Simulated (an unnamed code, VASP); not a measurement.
Two plane-wave programs on Ta

File INCAR:

```
SYSTEM = Ta
ALGO = Fast
EDIFF = 1E-6
ENCUT = 520
GGA = CA
ISIF = 2
ISMEAR = 0
LASPH = .True.
LCHARG = .False.
LREAL = .False.
LWAVE = .False.
NBANDS = 12
NELM = 80
PREC = Accurate
SIGMA = 0.15
```

Contents of KPOINTS:

```
k-points
0
Gamma
  22 22 22
  0 0 0
```

POSCAR

```
Ta
1.0
   -1.2713336026      1.6738407664      1.6738407664
    1.6738407664     -1.2713336026      1.6738407664
    1.6738407664      1.6738407664     -1.2713336026
Ta
1
Direct
    0.0000000000      0.0000000000      0.0000000000
```

Input for the unnamed code:

```yaml
crystal:
  lattice:
    - [-1.2713336026, 1.6738407664, 1.6738407664]
    - [1.6738407664, -1.2713336026, 1.6738407664]
    - [1.6738407664, 1.6738407664, -1.2713336026]
  atoms:
    - { symbol: Ta, position: [0.0, 0.0, 0.0] }
basis:
  ecutwfc: 420
kpoints:
  mp_grid: { grid: [22, 22, 22] }
hamiltonian:
  xc: lda
scf:
  occupations: { method: gaussian, width: 0.15 }
output:
  forces: true
  stress: true
  eigenvalues: true
```

Alike in both runs: task single point; functional LDA; k mesh 22 × 22 × 22; occupations gaussian, width 0.15 eV; no spin polarisation.

|  | VASP | unnamed code |
| --- | --- | --- |
| version | VASP 6.6.1 | unnamed code |
| potentials or method | VASP PAW LDA potentials, release 64 (Ta_pv) | scalar-relativistic, plane waves, PAW |
| plane-wave cutoff (eV) | 520 | 420 |
| valence electrons in the cell | 11 | 13 |

```csv
,VASP,unnamed code,unnamed code less VASP
gap on the k mesh at the Fermi level (eV),none,none,-
pressure (GPa),1.9,1.1,-0.81
"traceless stress, the component that is largest in VASP (GPa)",-12.64,-12.59,+0.048
```

LDA's correlation is that of Perdew and Zunger in VASP and of Perdew and Wang (1992) in the unnamed code. A gap of «none» marks a metal or a gap that the smearing closes. VASP's potentials hold 11 valence electrons a cell and the unnamed code's 13, so a difference there can come from the potentials and not from the codes.

Neither program's run includes spin-orbit coupling.
